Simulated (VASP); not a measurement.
Wanted: the native input for a VASP 6.6.1 run.

| Property | Result |
| --- | --- |
| Task | single point |
| Functional | LDA |
| Potentials or basis | VASP PAW LDA potentials, release 64 (Ti_sv, Te) |
| Cutoff | 520 eV |
| k mesh | 12 × 12 × 1 |
| Occupations | fermi-dirac, width 0.02 eV |
| Spin | no spin polarisation |
| Dipole correction | yes |
| Further INCAR settings | ALGO = Normal; EDIFF = 1e-07; NBANDS = 19 |

The structure of TiTe2 lies in POSCAR:

```
TiTe2
1.0
    3.6256126394      0.0000000000      0.0000000000
   -1.8128063197      3.1398726500      0.0000000000
    0.0000000000      0.0000000000     31.0348229728
Ti Te
1 2
Direct
    0.0000000000      0.0000000000      0.2899968209
    0.3333333333      0.6666666667      0.3459631300
    0.6666666667      0.3333333333      0.2340305119
```

The input as run:

INCAR

```
SYSTEM = TiTe2
PREC = Accurate
ENCUT = 520
EDIFF = 1E-7
ISMEAR = -1
SIGMA = 0.02
LREAL = .False.
LASPH = .True.
NELM = 100
ALGO = Normal
ISIF = 2
LWAVE = .False.
LCHARG = .True.
LDIPOL = .True.
IDIPOL = 3
DIPOL = 0.5 0.5 0.290
LELF = .True.
LVHAR = .True.
LVACPOTAV = .True.
NBANDS = 19
```

KPOINTS

```
Automatic mesh
0
Gamma
  12 12 1
  0 0 0
```

Potentials or basis: VASP PAW LDA potentials, release 64 (Ti_sv, Te).

Launch:

```console
$ cat potpaw_LDA.64/Ti_sv/POTCAR potpaw_LDA.64/Te/POTCAR > POTCAR
$ mpirun -np 1 vasp_std > vasp.out
```

Results of the run:

```yaml
Largest_force: 0.035 eV/Å
Band_gap_on_the_k_mesh: zero (bands 12 and 13 overlap by 0.73 eV)
Work_function_of_the_upper_face: 5.06 eV
Work_function_of_the_lower_face: 5.06 eV
```

Caveat: spin-orbit coupling is left out, which moves the levels of the heavy elements.

Wall time 2.2 min on 1 thread of Intel(R) Xeon(R) 6975P-C (Granite Rapids), with other jobs on the host, peak memory 0.41 GiB.
